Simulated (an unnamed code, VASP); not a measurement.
## P: VASP beside the unnamed code

```
CELL_PARAMETERS angstrom
4.27917 0.00000 0.00000
-2.13958 3.70587 0.00000
0.00000 0.00000 7.06062
ATOMIC_POSITIONS crystal
P 0.33333 0.66667 0.43750
P 0.66667 0.33333 0.93750
P 0.66667 0.33333 0.56250
P 0.33333 0.66667 0.06250
```

Alike in both runs: task relaxation of cell and atoms; functional r2SCAN; k mesh 6 × 6 × 4; occupations gaussian, width 0.1 eV; no spin polarisation.

|  | VASP | unnamed code |
| --- | --- | --- |
| version | VASP 6.6.1 | unnamed code |
| potentials or method | VASP PAW PBE potentials, release 64 (P), cutoff 600 eV | scalar-relativistic, plane waves, PAW |
| valence electrons in the cell | 20 | 20 |

```csv
,VASP,unnamed code,unnamed code less VASP
"gap on the k mesh at the Fermi level, each at its own relaxed structure (eV)",none,none,-
relaxed volume (Å³/atom),16.58,16.67,+0.099
relaxed length of the cell vector where the two differ most in proportion (Å),4.708,4.719,+0.0108
```

VASP's potentials were made for PBE, not for r2SCAN. A gap of «none» marks a metal or a gap that the smearing closes.

Noted on VASP's run: the volume moved by over 15 %; too few bands were computed for a metal, which touches its energy and stress.
